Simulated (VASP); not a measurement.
# TiN in VASP: single point with r2SCAN

Aim: the single point of TiN with r2SCAN.

Everything below comes from runs of VASP 6.6.1. Logs are shortened: lines on timing, memory, paths and dates and some standing lists are left out, and cuts for length are marked.

### 1 The cell of the first run

The cell holds a slab with vacuum, 6 atoms: a = 2.993 Å, b = 2.993 Å, c = 20.233 Å, α = 90.00°, β = 90.00°, γ = 90.00°.

### 2 Single point, r2SCAN

Input file POSCAR:

```
TiN
1.0
    2.9930700827      0.0000000000      0.0000000000
    0.0000000000      2.9930700827      0.0000000000
    0.0000000000      0.0000000000     20.2328000000
Ti N
3 3
Direct
    0.2500000000      0.2500000000      0.4018547240
    0.7500000000      0.7500000000      0.5000000074
    0.2500000000      0.2500000000      0.5981452663
    0.7500000000      0.7500000000      0.3923668390
    0.2500000000      0.2500000000      0.4999999893
    0.7500000000      0.7500000000      0.6076331740
```

Input file INCAR.step1:

```
SYSTEM = TiN
PREC = Accurate
ENCUT = 580
ISMEAR = -1
SIGMA = 0.08
LREAL = .False.
LASPH = .True.
NELM = 120
NBANDS = 34
GGA = PE
ALGO = Normal
EDIFF = 1E-5
LWAVE = .True.
LCHARG = .False.
GGA_COMPAT = .False.
NELMDL = -8
```

Input file INCAR.step2:

```
SYSTEM = TiN
PREC = Accurate
ENCUT = 580
EDIFF = 1E-6
ISMEAR = -1
SIGMA = 0.08
LREAL = .False.
LASPH = .True.
NELM = 120
ALGO = Normal
ISIF = 2
LWAVE = .False.
LCHARG = .False.
METAGGA = R2SCAN
LMIXTAU = .True.
NBANDS = 34
ISTART = 1
GGA_COMPAT = .False.
```

Input file KPOINTS:

```
Automatic mesh
0
Gamma
  11 11 1
  0 0 0
```

Potentials or basis: VASP PAW PBE potentials, release 64 (Ti_sv, N).

Started as:

```sh
$ cat potpaw_PBE.64/Ti_sv/POTCAR potpaw_PBE.64/N/POTCAR > POTCAR
$ cp INCAR.step1 INCAR
$ mpirun -np 1 vasp_std > vasp.out
$ cp INCAR.step2 INCAR
$ mpirun -np 1 vasp_std > vasp.out
```

OUTCAR:

```text
SYSTEM = TiN
   PREC = Accurate
   ENCUT = 580
   EDIFF = 1E-6
   ISMEAR = -1
   LREAL = .False.
   LASPH = .True.
   NELM = 120
   ISIF = 2
   METAGGA = R2SCAN
   ISTART = 1

 ion  position               nearest neighbor table
   1  0.250  0.250  0.402-   5 1.99   4 2.13   4 2.13   4 2.13   4 2.13   2 2.90   2 2.90   2 2.90
                             2 2.90
   2  0.750  0.750  0.500-   5 2.12   5 2.12   5 2.12   5 2.12   6 2.18   4 2.18   3 2.90   3 2.90
                             3 2.90   3 2.90   1 2.90   1 2.90   1 2.90   1 2.90
   3  0.250  0.250  0.598-   5 1.99   6 2.13   6 2.13   6 2.13   6 2.13   2 2.90   2 2.90   2 2.90
                             2 2.90
   4  0.750  0.750  0.392-   1 2.13   1 2.13   1 2.13   1 2.13   2 2.18
   5  0.250  0.250  0.500-   1 1.99   3 1.99   2 2.12   2 2.12   2 2.12   2 2.12
   6  0.750  0.750  0.608-   3 2.13   3 2.13   3 2.13   3 2.13   2 2.18

  LATTYP: Found a simple tetragonal cell.
 ALAT       =     2.9930700827
 C/A-ratio  =     6.7598818073

  Lattice vectors:

 A1 = (   2.9930700827,   0.0000000000,   0.0000000000)
 A2 = (   0.0000000000,   2.9930700827,   0.0000000000)
 A3 = (   0.0000000000,   0.0000000000,  20.2328000000)

Analysis of symmetry for initial positions (statically):
=====================================================================
 Subroutine PRICEL returns:
 Original cell was already a primitive cell.

 Routine SETGRP: Setting up the symmetry group for a
 simple tetragonal supercell.

 Subroutine GETGRP returns: Found 16 space group operations
 (whereof  4 operations were pure point group operations)
 out of a pool of 16 trial point group operations.

The static configuration has the point symmetry C_2v.
 The point group associated with its full space group is D_4h.

Analysis of symmetry for dynamics (positions and initial velocities):
=====================================================================
 Subroutine PRICEL returns:
 Original cell was already a primitive cell.

 Routine SETGRP: Setting up the symmetry group for a
 simple tetragonal supercell.

 Subroutine GETGRP returns: Found 16 space group operations
 (whereof  4 operations were pure point group operations)
 out of a pool of 16 trial point group operations.

The dynamic configuration has the point symmetry C_2v.
 The point group associated with its full space group is D_4h.

 Subroutine INISYM returns: Found 16 space group operations
 (whereof  4 operations are pure point group operations),
 and found     1 'primitive' translations

----------------------------------------------------------------------------------------

                                     Primitive cell

  volume of cell :     181.2549

  direct lattice vectors                    reciprocal lattice vectors
     2.993070083  0.000000000  0.000000000     0.334105107  0.000000000  0.000000000
     0.000000000  2.993070083  0.000000000     0.000000000  0.334105107  0.000000000
     0.000000000  0.000000000 20.232800000     0.000000000  0.000000000  0.049424697

  length of vectors
     2.993070083  2.993070083 20.232800000     0.334105107  0.334105107  0.049424697

  position of ions in fractional coordinates (direct lattice)
     0.250000000  0.250000000  0.401854724
     0.750000000  0.750000000  0.500000007
     0.250000000  0.250000000  0.598145266
     0.750000000  0.750000000  0.392366839
     0.250000000  0.250000000  0.499999989
     0.750000000  0.750000000  0.607633174

  ion indices of the primitive-cell ions
   primitive index   ion index
                 1           1
                 2           2
                 3           3
                 4           4
                 5           5
                 6           6

----------------------------------------------------------------------------------------

 KPOINTS: Automatic mesh

Automatic generation of k-mesh.
 Grid dimensions read from file:
 generate k-points for:   11   11    1

 Generating k-lattice:

  Cartesian coordinates                     Fractional coordinates (reciprocal lattice)
     0.030373192  0.000000000  0.000000000     0.090909091  0.000000000  0.000000000
     0.000000000  0.030373192  0.000000000     0.000000000  0.090909091  0.000000000
     0.000000000  0.000000000  0.049424697     0.000000000  0.000000000  1.000000000

  Length of vectors
     0.030373192  0.030373192  0.049424697

  Shift w.r.t. Gamma in fractional coordinates (k-lattice)
     0.000000000  0.000000000  0.000000000

 Subroutine IBZKPT returns following result:
 ===========================================

 Found     21 irreducible k-points:

 Following reciprocal coordinates:
            Coordinates               Weight
  0.000000  0.000000  0.000000      1.000000
  0.090909  0.000000  0.000000      4.000000
  0.181818  0.000000  0.000000      4.000000
  0.272727  0.000000  0.000000      4.000000
  0.363636  0.000000  0.000000      4.000000
  0.454545  0.000000  0.000000      4.000000
[... 13 lines left out ...]
  0.454545  0.363636  0.000000      8.000000
  0.454545  0.454545  0.000000      4.000000
   k-points           NKPTS =     21   k-points in BZ     NKDIM =     21   number of bands    NBANDS=     34
   number of dos      NEDOS =    301   number of ions     NIONS =      6
   total plane-waves  NPLWV =  92160
   dimension x,y,z NGX =    24 NGY =   24 NGZ =  160
   dimension x,y,z NGXF=    48 NGYF=   48 NGZF=  320
   ions per type =               3   3
   NGX,Y,Z   is equivalent  to a cutoff of  13.33, 13.33, 13.15 a.u.
   NGXF,Y,Z  is equivalent  to a cutoff of  26.66, 26.66, 26.29 a.u.
 SYSTEM =  TiN
   PREC   = accura    normal or accurate (medium, high low for compatibility)
   ISTART =      1    job   : 0-new  1-cont  2-samecut
   ICHARG =      0    charge: 1-file 2-atom 10-const
   ISPIN  =      1    spin polarized calculation?
   LNONCOLLINEAR =      F non collinear calculations
   LSORBIT =      F    spin-orbit coupling
   LASPH  =      T    aspherical Exc in radial PAW
   ENCUT  =  580.0 eV  42.63 Ry    6.53 a.u.   5.88  5.88 39.73*2*pi/ulx,y,z
   NELM   =    120;   NELMIN=  2; NELMDL=  0     # of ELM steps
   EDIFF  = 0.1E-05   stopping-criterion for ELM
   LREAL  =      F    real-space projection
   EDIFFG = 0.1E-04   stopping-criterion for IOM
   NSW    =      0    number of steps for IOM
   IBRION =     -1    ionic relax: 0-MD 1-quasi-New 2-CG
   NFREE  =      0    steps in history (QN), initial steepest desc. (CG)
   ISIF   =      2    stress and relaxation
   ISYM   =      2    0-nonsym 1-usesym 2-fastsym
   POTIM  = 0.5000    time-step for ionic-motion
   TEBEG  =    0.0;   TEEND  =   0.0 temperature during run
   PSTRESS=    0.0 pullay stress
   NELECT =      51.0000    total number of electrons
   NUPDOWN=      -1.0000    fix difference up-down
   EMIN   =  10.00;   EMAX   =-10.00  energy-range for DOS
   EFERMI =   0.00;   METHOD = LEGACY
   ISMEAR =    -1;   SIGMA  =   0.08  broadening in eV -4-tet -1-fermi 0-gaus
   EFERMI_NEDOS =   21; number of points for ismear=-14 and -15
   IALGO  =     38    algorithm
   IMIX   =      4    mixing-type and parameters
     AMIX     =   0.40;   BMIX     =  1.00
     AMIX_MAG =   1.60;   BMIX_MAG =  1.00
  volume/ion in A,a.u.               =      30.21       203.86
  Fermi-wavevector in a.u.,A,eV,Ry     =   1.072758  2.027218 15.657708  1.150809
  Thomas-Fermi vector in A             =   2.208537
   LORBIT       =      0    0 simple, 1 ext, 2 COOP (PROOUT), +10 PAW based schemes
   METAGGA = R2SCAN    functional components
   LHFCALC =     F    Hartree Fock is set to
   AEXX    =    0.0000 exact exchange contribution
   IVDW    =     0    specifies the selected vdW correction
   LEPSILON=     F    determine dielectric tensor
   LRPA    =     F    only Hartree local field effects (RPA)
 non-spin polarized calculation
  energy-cutoff  :      580.00
  volume of cell :      181.25
 maximum number of plane-waves:      5796
 NGX is ok and might be reduce to    24

 number of electron      50.9999991 magnetization

 Free energy of the ion-electron system (eV)
  ---------------------------------------------------
  ext. energy  EPLUGINS =         0.00000000
  ---------------------------------------------------
  free energy    TOTEN  =       -76.42477740 eV

  energy without entropy =      -76.37097469  energy(sigma->0) =      -76.39787604

 E-fermi :   1.7698     XC(G=0):  -5.0911

 val. band max:        1.7442500750   @ k =   0.1818   0.1818   0.0000
 cond. band min:       1.7848010362   @ k =   0.0909   0.0909   0.0000
 fundamental gap:      0.0405509612
 Fermi energy:         1.7697619441

 k-point     1 :       0.0000    0.0000    0.0000
  band No.  band energies     occupation
      1     -58.5634      2.00000
      2     -58.5477      2.00000
      3     -58.2490      2.00000
      4     -34.0101      2.00000
      5     -33.9441      2.00000
      6     -33.6394      2.00000
[... 26 lines left out ...]
     33       3.5343      0.00000
     34       3.6514      0.00000

 k-point     2 :       0.0909    0.0000    0.0000
  band No.  band energies     occupation
      1     -58.5597      2.00000
      2     -58.5451      2.00000
      3     -58.2474      2.00000
      4     -34.0027      2.00000
      5     -33.9569      2.00000
      6     -33.6589      2.00000
[... 26 lines left out ...]
     33       3.6768      0.00000
     34       3.8643      0.00000

 k-point     3 :       0.1818    0.0000    0.0000
  band No.  band energies     occupation
      1     -58.5496      2.00000
      2     -58.5381      2.00000
      3     -58.2431      2.00000
      4     -33.9960      2.00000
      5     -33.9834      2.00000
      6     -33.7212      2.00000
[... 26 lines left out ...]
     33       4.0154      0.00000
     34       4.3374      0.00000
[... 593 lines left out ...]
 k-point    20 :       0.4545    0.3636    0.0000
  band No.  band energies     occupation
      1     -58.4899      2.00000
      2     -58.4892      2.00000
      3     -58.2018      2.00000
      4     -33.9964      2.00000
      5     -33.9411      2.00000
      6     -33.8747      2.00000
[... 26 lines left out ...]
     33       4.3945      0.00000
     34       4.5372      0.00000

 k-point    21 :       0.4545    0.4545    0.0000
  band No.  band energies     occupation
      1     -58.4850      2.00000
      2     -58.4844      2.00000
      3     -58.1967      2.00000
      4     -33.9711      2.00000
      5     -33.9596      2.00000
      6     -33.8760      2.00000
[... 26 lines left out ...]
     33       4.3832      0.00000
     34       4.4942      0.00000

------------------------ aborting loop because EDIFF is reached ----------------------------------------

  FORCE on cell =-STRESS in cart. coord.  units (eV):
  Direction    XX          YY          ZZ          XY          YZ          ZX
  --------------------------------------------------------------------------------------
  -------------------------------------------------------------------------------------
  Total       -4.3477692     -4.3477692      0.5679334      0.0000000      0.0000000      0.0000000
  in kB      -38.4314970    -38.4314970      5.0201682      0.0000000      0.0000000      0.0000000
  external PRESSURE =     -23.9476086 kB  Pullay stress =       0.0000000 kB

 VOLUME and BASIS-vectors are now :
 -----------------------------------------------------------------------------
  energy-cutoff  :      580.00
  volume of cell :      181.25
      direct lattice vectors                 reciprocal lattice vectors
     2.993070083  0.000000000  0.000000000     0.334105107  0.000000000  0.000000000
     0.000000000  2.993070083  0.000000000     0.000000000  0.334105107  0.000000000
     0.000000000  0.000000000 20.232800000     0.000000000  0.000000000  0.049424697

 POSITION                                       TOTAL-FORCE (eV/Angst)
 -----------------------------------------------------------------------------------
      0.74827      0.74827      8.13065         0.000000     -0.000000     -0.081964
      2.24480      2.24480     10.11640         0.000000     -0.000000      0.000000
      0.74827      0.74827     12.10215        -0.000000     -0.000000      0.081964
      2.24480      2.24480      7.93868         0.000000      0.000000     -0.056650
      0.74827      0.74827     10.11640        -0.000000      0.000000      0.000000
      2.24480      2.24480     12.29412         0.000000     -0.000000      0.056650
 -----------------------------------------------------------------------------------
    total drift:                               -0.000000     -0.000000      0.000048

  FREE ENERGIE OF THE ION-ELECTRON SYSTEM (eV)
  ---------------------------------------------------
  free  energy   TOTEN  =       -76.4247774016 eV

  energy  without entropy=      -76.3709746859  energy(sigma->0) =      -76.39787604
```

It took 23 min on 1 thread of Oxide Virtual Turin-like, shared host; peak memory 0.36 GiB.

Results:

- Free energy: -76.4248 eV
- Largest force: 0.082 eV/Å
- Band gap on the k mesh: zero (an odd number of electrons rules out a gap without spin polarisation)

Forces on the atoms (eV/Å):
```
Ti   0.000  0.000 -0.082
Ti   0.000  0.000  0.000
Ti   0.000  0.000  0.082
N    0.000  0.000 -0.057
N    0.000  0.000  0.000
N    0.000  0.000  0.057
```

Levels at points of the mesh, in eV from the Fermi level:
| k point | band 22 | band 23 | band 24 | band 25 | band 26 | band 27 | band 28 | band 29 |
| --- | --- | --- | --- | --- | --- | --- | --- | --- |
| (0.00, 0.00, 0.00) | -2.58 | -2.58 | -2.28 | -2.28 | -1.69 | -0.65 | -0.15 | -0.15 |

Caveat: there is no dipole correction, which matters where the two faces differ; the PAW data sets were made with another functional, which shifts forces and pressure a little; an odd number of electrons without spin polarisation forces a metal; a magnetic or distorted state may lie lower.

The gap in the log of VASP goes by the Fermi energy; the results here count the filled bands.